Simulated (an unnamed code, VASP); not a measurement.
## Two plane-wave programs on Ba2Ca

```
CELL_PARAMETERS angstrom
4.69996 0.00000 0.00000
-2.34998 4.07029 0.00000
0.00000 0.00000 5.07471
ATOMIC_POSITIONS crystal
Ba 0.33333 0.66667 0.50000
Ba 0.66667 0.33333 0.50000
Ca 0.00000 0.00000 0.00000
```

Alike in both runs: task relaxation of cell and atoms; functional PBE; k mesh 6 × 6 × 4; occupations gaussian, width 0.1 eV; no spin polarisation.

```csv
,VASP,unnamed code
version,VASP 6.6.1,unnamed code
potentials or method,"VASP PAW PBE potentials, release 64 (Ba_sv, Ca_sv), cutoff 600 eV","scalar-relativistic, plane waves, PAW"
valence electrons in the cell,30,30
```

```tsv
	VASP	unnamed code	unnamed code less VASP
gap on the k mesh at the Fermi level, each at its own relaxed structure (eV)	none	none	-
relaxed volume (Å³/atom)	55.96	54.86	-1.097
relaxed length of the cell vector where the two differ most in proportion (Å)	6.873	6.800	-0.0736
```

A gap of «none» marks a metal or a gap that the smearing closes.

Neither program's run includes spin-orbit coupling. Noted on VASP's run: the volume moved by over 15 %.

Wall times: PBE cell relaxation in the unnamed code, 52 s on one thread of Arm Neoverse V1. The hosts were shared, and the unnamed code was a development build.
